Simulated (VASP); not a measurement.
# Ta5Cu (P-62m) in VASP: single point with PBE

Aim: the single point of Ta5Cu with PBE.

Program: VASP 6.6.1. These are calculated values, not measurements. Logs are shortened: lines on timing, memory, paths and dates and some standing lists are left out, and cuts for length are marked.

## Step 1: The cell of the first run

Symmetry: P-62m, No. 189, hexagonal system. The conventional cell has a = 5.036 Å, b = 5.036 Å, c = 4.843 Å, α = 90.00°, β = 90.00°, γ = 120.00°. Within 3.8 Å of Ta (site symmetry -6) lie 9 Ta at 2.91 to 2.95 Å and 3 Cu at 2.91 Å. Ta (site symmetry m2m) has 10 Ta at 2.89 to 2.95 Å and 2 Cu at 2.94 Å within 3.8 Å. Cu (site symmetry -62m) has 12 Ta at 2.91 to 2.94 Å within 3.8 Å.

The cell was generated, and may not be a known phase.

## Step 2: Single point, PBE

INCAR reads:

```
SYSTEM = Ta5Cu
PREC = Accurate
ENCUT = 600
EDIFF = 1E-6
ISMEAR = 0
SIGMA = 0.2
LREAL = .FALSE.
LASPH = .TRUE.
NELM = 120
ALGO = Normal
ISIF = 2
LWAVE = .FALSE.
LCHARG = .TRUE.
GGA = PE
LELF = .TRUE.
LVHAR = .TRUE.
NBANDS = 42
GGA_COMPAT = .FALSE.
```

KPOINTS reads:

```
regular mesh
0
G
  4 4 4
  0 0 0
```

POSCAR reads:

```
Ta5Cu
1.0
    5.0355921838     -0.0000000031      0.0000000000
   -2.5177960892      4.3609507558      0.0000000000
    0.0000000000      0.0000000000      4.8431360007
Ta Cu
5 1
Direct
    0.3333333333      0.6666666667      0.0000000000
    0.0000000000      0.6690748627      0.5000000000
    0.6690748627      0.0000000000      0.5000000000
    0.3309251373      0.3309251373      0.5000000000
    0.6666666667      0.3333333333      0.0000000000
    0.0000000000      0.0000000000      0.0000000000
```

Potentials or basis: VASP PAW PBE potentials, release 64 (Ta_pv, Cu).

Command:

```
> cat potpaw_PBE.64/Ta_pv/POTCAR potpaw_PBE.64/Cu/POTCAR > POTCAR
> mpirun -np 1 vasp_std > vasp.out
```

OUTCAR:

```text
SYSTEM = Ta5Cu
   PREC = Accurate
   ENCUT = 600
   EDIFF = 1E-6
   ISMEAR = 0
   LREAL = .FALSE.
   LASPH = .TRUE.
   NELM = 120
   ISIF = 2
   GGA = PE

 ion  position               nearest neighbor table
   1  0.333  0.667  0.000-   5 2.91   6 2.91   5 2.91   6 2.91   6 2.91   5 2.91   2 2.95   2 2.95
                             3 2.95   3 2.95   4 2.95   4 2.95
   2  0.000  0.669  0.500-   4 2.89   3 2.89   3 2.92   4 2.92   4 2.92   3 2.92   6 2.94   6 2.94
                             1 2.95   1 2.95   5 2.95   5 2.95
   3  0.669  0.000  0.500-   2 2.89   4 2.89   2 2.92   4 2.92   4 2.92   2 2.92   6 2.94   6 2.94
                             5 2.95   5 2.95   1 2.95   1 2.95
   4  0.331  0.331  0.500-   2 2.89   3 2.89   3 2.92   2 2.92   3 2.92   2 2.92   6 2.94   6 2.94
                             1 2.95   1 2.95   5 2.95   5 2.95
   5  0.667  0.333  0.000-   1 2.91   6 2.91   1 2.91   6 2.91   6 2.91   1 2.91   3 2.95   3 2.95
                             2 2.95   2 2.95   4 2.95   4 2.95
   6  0.000  0.000  0.000-   1 2.91   5 2.91   1 2.91   5 2.91   5 2.91   1 2.91   2 2.94   2 2.94
                             4 2.94   4 2.94   3 2.94   3 2.94

  LATTYP: Found a hexagonal cell.
 ALAT       =     5.0355921838
 C/A-ratio  =     0.9617808242

  Lattice vectors:

 A1 = (   5.0355921838,  -0.0000000031,   0.0000000000)
 A2 = (  -2.5177960892,   4.3609507558,   0.0000000000)
 A3 = (   0.0000000000,   0.0000000000,   4.8431360007)

Analysis of symmetry for initial positions (statically):
=====================================================================
 Subroutine PRICEL returns:
 Original cell was already a primitive cell.

 Routine SETGRP: Setting up the symmetry group for a
 hexagonal supercell.

 Subroutine GETGRP returns: Found 12 space group operations
 (whereof 12 operations were pure point group operations)
 out of a pool of 24 trial point group operations.

The static configuration has the point symmetry D_3h.

Analysis of symmetry for dynamics (positions and initial velocities):
=====================================================================
 Subroutine PRICEL returns:
 Original cell was already a primitive cell.

 Routine SETGRP: Setting up the symmetry group for a
 hexagonal supercell.

 Subroutine GETGRP returns: Found 12 space group operations
 (whereof 12 operations were pure point group operations)
 out of a pool of 24 trial point group operations.

The dynamic configuration has the point symmetry D_3h.

 Subroutine INISYM returns: Found 12 space group operations
 (whereof 12 operations are pure point group operations),
 and found     1 'primitive' translations

----------------------------------------------------------------------------------------

                                     Primitive cell

  volume of cell :     106.3551

  direct lattice vectors                    reciprocal lattice vectors
     5.035592184 -0.000000003  0.000000000     0.198586376  0.114653897  0.000000000
    -2.517796089  4.360950756  0.000000000     0.000000000  0.229307795  0.000000000
     0.000000000  0.000000000  4.843136001     0.000000000  0.000000000  0.206477786

  length of vectors
     5.035592184  5.035592184  4.843136001     0.229307795  0.229307795  0.206477786

  position of ions in fractional coordinates (direct lattice)
     0.333333333  0.666666667  0.000000000
     0.000000000  0.669074863  0.500000000
     0.669074863  0.000000000  0.500000000
     0.330925137  0.330925137  0.500000000
     0.666666667  0.333333333  0.000000000
     0.000000000  0.000000000  0.000000000

  ion indices of the primitive-cell ions
   primitive index   ion index
                 1           1
                 2           2
                 3           3
                 4           4
                 5           5
                 6           6

----------------------------------------------------------------------------------------

 KPOINTS: regular mesh

Automatic generation of k-mesh.
 Grid dimensions read from file:
 generate k-points for:    4    4    4

 Generating k-lattice:

  Cartesian coordinates                     Fractional coordinates (reciprocal lattice)
     0.049646594  0.028663474  0.000000000     0.250000000  0.000000000  0.000000000
     0.000000000  0.057326949  0.000000000     0.000000000  0.250000000  0.000000000
     0.000000000  0.000000000  0.051619447     0.000000000  0.000000000  0.250000000

  Length of vectors
     0.057326949  0.057326949  0.051619447

  Shift w.r.t. Gamma in fractional coordinates (k-lattice)
     0.000000000  0.000000000  0.000000000

 Subroutine IBZKPT returns following result:
 ===========================================

 Found     12 irreducible k-points:

 Following reciprocal coordinates:
            Coordinates               Weight
  0.000000  0.000000  0.000000      1.000000
  0.250000  0.000000  0.000000      6.000000
  0.500000  0.000000  0.000000      3.000000
  0.250000  0.250000  0.000000      6.000000
  0.000000  0.000000  0.250000      2.000000
  0.250000  0.000000  0.250000     12.000000
  0.500000  0.000000  0.250000      6.000000
  0.250000  0.250000  0.250000     12.000000
  0.000000  0.000000  0.500000      1.000000
  0.250000  0.000000  0.500000      6.000000
  0.500000  0.000000  0.500000      3.000000
  0.250000  0.250000  0.500000      6.000000
   k-points           NKPTS =     12   k-points in BZ     NKDIM =     12   number of bands    NBANDS=     42
   number of dos      NEDOS =    301   number of ions     NIONS =      6
   total plane-waves  NPLWV =  64000
   dimension x,y,z NGX =    40 NGY =   40 NGZ =   40
   dimension x,y,z NGXF=    80 NGYF=   80 NGZF=   80
   ions per type =               5   1
   NGX,Y,Z   is equivalent  to a cutoff of  13.21, 13.21, 13.73 a.u.
   NGXF,Y,Z  is equivalent  to a cutoff of  26.41, 26.41, 27.46 a.u.
 SYSTEM =  Ta5Cu
   PREC   = accura    normal or accurate (medium, high low for compatibility)
   ISTART =      0    job   : 0-new  1-cont  2-samecut
   ICHARG =      2    charge: 1-file 2-atom 10-const
   ISPIN  =      1    spin polarized calculation?
   LNONCOLLINEAR =      F non collinear calculations
   LSORBIT =      F    spin-orbit coupling
   LASPH  =      T    aspherical Exc in radial PAW
   ENCUT  =  600.0 eV  44.10 Ry    6.64 a.u.  10.06 10.06  9.67*2*pi/ulx,y,z
   NELM   =    120;   NELMIN=  2; NELMDL= -5     # of ELM steps
   EDIFF  = 0.1E-05   stopping-criterion for ELM
   LREAL  =      F    real-space projection
   EDIFFG = 0.1E-04   stopping-criterion for IOM
   NSW    =      0    number of steps for IOM
   IBRION =     -1    ionic relax: 0-MD 1-quasi-New 2-CG
   NFREE  =      0    steps in history (QN), initial steepest desc. (CG)
   ISIF   =      2    stress and relaxation
   ISYM   =      2    0-nonsym 1-usesym 2-fastsym
   POTIM  = 0.5000    time-step for ionic-motion
   TEBEG  =    0.0;   TEEND  =   0.0 temperature during run
   PSTRESS=    0.0 pullay stress
   NELECT =      66.0000    total number of electrons
   NUPDOWN=      -1.0000    fix difference up-down
   EMIN   =  10.00;   EMAX   =-10.00  energy-range for DOS
   EFERMI =   0.00;   METHOD = LEGACY
   ISMEAR =     0;   SIGMA  =   0.20  broadening in eV -4-tet -1-fermi 0-gaus
   EFERMI_NEDOS =   21; number of points for ismear=-14 and -15
   IALGO  =     38    algorithm
   IMIX   =      4    mixing-type and parameters
     AMIX     =   0.40;   BMIX     =  1.00
     AMIX_MAG =   1.60;   BMIX_MAG =  1.00
  volume/ion in A,a.u.               =      17.73       119.62
  Fermi-wavevector in a.u.,A,eV,Ry     =   1.396379  2.638774 26.529655  1.949875
  Thomas-Fermi vector in A             =   2.519739
   LORBIT       =      0    0 simple, 1 ext, 2 COOP (PROOUT), +10 PAW based schemes
   GGA     = PE    functional components
   LHFCALC =     F    Hartree Fock is set to
   AEXX    =    0.0000 exact exchange contribution
   IVDW    =     0    specifies the selected vdW correction
   LEPSILON=     F    determine dielectric tensor
   LRPA    =     F    only Hartree local field effects (RPA)
 non-spin polarized calculation
 Gauss-broadening in eV      SIGMA  =   0.20
  energy-cutoff  :      600.00
  volume of cell :      106.36
 maximum number of plane-waves:      3566
   NGX = 21   NGY = 21   NGZ = 19

 number of electron      66.0000016 magnetization

 Free energy of the ion-electron system (eV)
  ---------------------------------------------------
  ext. energy  EPLUGINS =         0.00000000
  ---------------------------------------------------
  free energy    TOTEN  =       -61.27033859 eV

  energy without entropy =      -61.11330529  energy(sigma->0) =      -61.19182194

 E-fermi :   5.7513     XC(G=0): -12.3948

 val. band max:        5.7391880245   @ k =   0.2500   0.0000   0.5000
 cond. band min:       5.7556222261   @ k =   0.5000   0.0000   0.2500
 fundamental gap:      0.0164342016
 Fermi energy:         5.7512678636

 k-point     1 :       0.0000    0.0000    0.0000
  band No.  band energies     occupation
      1     -28.9132      2.00000
      2     -28.7040      2.00000
      3     -28.7040      2.00000
      4     -28.5492      2.00000
      5     -28.5253      2.00000
      6     -28.4629      2.00000
[... 34 lines left out ...]
     41       9.5037      0.00000
     42       9.5568      0.00000

 k-point     2 :       0.2500    0.0000    0.0000
  band No.  band energies     occupation
      1     -28.8596      2.00000
      2     -28.7884      2.00000
      3     -28.6966      2.00000
      4     -28.5893      2.00000
      5     -28.5746      2.00000
      6     -28.4996      2.00000
[... 34 lines left out ...]
     41       9.4244      0.00000
     42       9.4800      0.00000

 k-point     3 :       0.5000    0.0000    0.0000
  band No.  band energies     occupation
      1     -28.8554      2.00000
      2     -28.7654      2.00000
      3     -28.6394      2.00000
      4     -28.6293      2.00000
      5     -28.5227      2.00000
      6     -28.4563      2.00000
[... 357 lines left out ...]
      4     -28.6710      2.00000
      5     -28.4793      2.00000
      6     -28.4620      2.00000
[... 34 lines left out ...]
     41       8.5247      0.00000
     42       8.8062      0.00000

 k-point    12 :       0.2500    0.2500    0.5000
  band No.  band energies     occupation
      1     -28.8613      2.00000
      2     -28.8025      2.00000
      3     -28.7791      2.00000
      4     -28.6225      2.00000
      5     -28.4956      2.00000
      6     -28.4916      2.00000
[... 34 lines left out ...]
     41       8.8577      0.00000
     42       8.8819      0.00000

------------------------ aborting loop because EDIFF is reached ----------------------------------------

  FORCE on cell =-STRESS in cart. coord.  units (eV):
  Direction    XX          YY          ZZ          XY          YZ          ZX
  --------------------------------------------------------------------------------------
  -------------------------------------------------------------------------------------
  Total        0.3010496      0.3010496      0.2950067      0.0000000      0.0000000      0.0000000
  in kB        4.5351352      4.5351352      4.4441020      0.0000000      0.0000000      0.0000000
  external PRESSURE =       4.5047908 kB  Pullay stress =       0.0000000 kB

 VOLUME and BASIS-vectors are now :
 -----------------------------------------------------------------------------
  energy-cutoff  :      600.00
  volume of cell :      106.36
      direct lattice vectors                 reciprocal lattice vectors
     5.035592184 -0.000000003  0.000000000     0.198586376  0.114653897  0.000000000
    -2.517796089  4.360950756  0.000000000     0.000000000  0.229307795  0.000000000
     0.000000000  0.000000000  4.843136001     0.000000000  0.000000000  0.206477786

 POSITION                                       TOTAL-FORCE (eV/Angst)
 -----------------------------------------------------------------------------------
      0.00000      2.90730      0.00000        -0.000000      0.000000      0.000000
     -1.68459      2.91780      2.42157         0.042729     -0.074009      0.000000
      3.36919     -0.00000      2.42157        -0.085458      0.000000     -0.000000
      0.83320      1.44315      2.42157         0.042729      0.074009      0.000000
      2.51780      1.45365      0.00000        -0.000000      0.000000      0.000000
      0.00000      0.00000      0.00000        -0.000000     -0.000000      0.000000
 -----------------------------------------------------------------------------------
    total drift:                               -0.000000     -0.000000     -0.000000

  FREE ENERGIE OF THE ION-ELECTRON SYSTEM (eV)
  ---------------------------------------------------
  free  energy   TOTEN  =       -61.2703385918 eV

  energy  without entropy=      -61.1133052913  energy(sigma->0) =      -61.19182194
```

Run time: 100 s. Hardware: 1 thread of Intel Xeon 8481C, shared host; peak memory 0.26 GiB.

Results:

- Free energy: -61.2703 eV
- Pressure: 0.5 GPa
- Largest force: 0.085 eV/Å
- Band gap on the k mesh: zero (bands 33 and 34 overlap by 0.72 eV)

Forces in eV/Å, atoms in the order of the input:
```
Ta   0.000  0.000  0.000
Ta   0.043 -0.074  0.000
Ta  -0.085  0.000  0.000
Ta   0.043  0.074  0.000
Ta   0.000  0.000  0.000
Cu   0.000  0.000  0.000
```

Levels at points of the mesh, in eV from the Fermi level:
| k point | band 31 | band 32 | band 33 | band 34 | band 35 | band 36 |
| --- | --- | --- | --- | --- | --- | --- |
| (0.00, 0.00, 0.00) | -0.93 | -0.40 | 0.40 | 0.79 | 0.79 | 1.05 |
| (0.50, 0.00, 0.00) | -1.00 | -0.51 | -0.05 | 0.11 | 0.26 | 0.27 |
| (0.00, 0.00, 0.50) | -0.56 | -0.54 | -0.54 | -0.32 | -0.32 | 0.73 |
| (0.50, 0.00, 0.50) | -1.01 | -0.52 | -0.51 | -0.15 | 0.70 | 1.48 |

Caveat: the k points lie up to 0.36 Å⁻¹ apart, too coarse for converged energies and pressures of a metal; spin-orbit coupling is left out, which moves the levels of the heavy elements.
